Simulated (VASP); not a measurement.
Wanted: the native input for a VASP 6.6.1 run.

| Quantity | Value |
| --- | --- |
| Task | single point |
| Functional | PBEsol |
| Potentials or basis | VASP PAW PBE potentials, release 64 (Ca_sv, O) |
| Cutoff | 520 eV |
| k mesh | 2 × 2 × 2 |
| Occupations | fermi-dirac, width 0.026 eV |
| Spin | no spin polarisation |
| Dipole correction | no |
| Further INCAR settings | LREAL = Auto; ALGO = Normal; EDIFF = 1e-06; NBANDS = 78 |

The structure of CaO lies in POSCAR:

```
CaO
1.0
    0.0000000000      4.7777030000      4.7777030000
    4.7777030000      0.0000000000      4.7777030000
    4.7777030000      4.7777030000      0.0000000000
Ca O
8 8
Direct
    0.0004179833      0.0037199885      0.0011181105
    0.0034195303     -0.0085424942      0.5051129172
    0.0001061179      0.5105658514     -0.0082407801
   -0.0012726827      0.4909104856      0.5024656200
    0.4940780120     -0.0008211059      0.0012129260
    0.4989214482     -0.0020808116      0.5037451051
    0.5160376231      0.4872620797     -0.0018790410
    0.4846292245      0.5066132198      0.4959290061
    0.2644371155      0.2443801969      0.2509814863
    0.2563546750      0.2508817522      0.7370649662
    0.2450210907      0.7582614491      0.2554849056
    0.2631959333      0.7449877064      0.7469231553
    0.7383285441      0.2660867576      0.2628973588
    0.7419161467      0.2434904388      0.7731269608
    0.7585361627      0.7650859629      0.2309954177
    0.7735183623      0.7501669735      0.7379414334
```

These files were run (other wordings do the same):

INCAR

```
SYSTEM = CaO
PREC = Accurate
ENCUT = 520
EDIFF = 1E-6
ISMEAR = -1
SIGMA = 0.026
LREAL = Auto
LASPH = .True.
NELM = 60
ALGO = Normal
ISIF = 2
LWAVE = .False.
LCHARG = .False.
GGA = PS
NBANDS = 78
```

KPOINTS

```
regular mesh
0
Gamma
  2 2 2
  0 0 0
```

Potentials or basis: VASP PAW PBE potentials, release 64 (Ca_sv, O).

Run with:

```bash
$ cat potpaw_PBE.64/Ca_sv/POTCAR potpaw_PBE.64/O/POTCAR > POTCAR
$ mpirun -np 1 vasp_std > vasp.out
```

It gave:

The pressure is 0.8 GPa and the largest force is 0.847 eV/Å. The band gap on the k mesh is 3.57 eV.

Caveat: the k points lie up to 0.57 Å⁻¹ apart; the atoms stand as in a frame of molecular dynamics; the PAW data sets were made with another functional, which shifts forces and pressure a little.

Wall time 8 min on 1 thread of AMD EPYC 7R43 64-Core Processor (Zen 3), with other jobs on the host, peak memory 0.35 GiB.
